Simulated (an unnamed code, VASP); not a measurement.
# Ta2SbN in VASP and in the unnamed code

```
Ta Sb N
1.0
     1.66249    0.95984    6.61872
    -1.66249    0.95984    6.61872
     0.00000   -1.91968    6.61872
Ta Sb N
2 1 1
Direct
  0.28013 0.28013 0.28013
  0.71987 0.71987 0.71987
  0.50000 0.50000 0.50000
  0.00000 0.00000 0.00000
```

Alike in both runs: functional PBE; k mesh 15 × 15 × 15; occupations gaussian, width 0.1 eV; no spin polarisation.

The unnamed code relaxed the structure, and its values are those at the end. VASP's run is a single point on that final structure, the one shown.

|  | VASP | unnamed code |
| --- | --- | --- |
| version | VASP 6.6.1 | unnamed code |
| potentials or method | VASP PAW PBE potentials, release 64 (Ta_pv, Sb, N) | scalar-relativistic, plane waves, PAW |
| plane-wave cutoff (eV) | 520 | 420 |
| valence electrons in the cell | 32 | 46 |

The unnamed code gave:

| Property | Result |
| --- | --- |
| gap on the k mesh at the Fermi level (eV) | none |
| pressure (GPa) | 0.0 |
| rms of the force components (eV/Å) | 0.000 |

Task: What did VASP give for the same quantities?

Result: gap on the k mesh at the Fermi level (eV): none; pressure (GPa): 0.3; rms of the force components (eV/Å): 0.013.

A gap of «none» marks a metal or a gap that the smearing closes. VASP's potentials hold 32 valence electrons a cell and the unnamed code's 46, so a difference there can come from the potentials and not from the codes.

Spin-orbit coupling is off throughout.
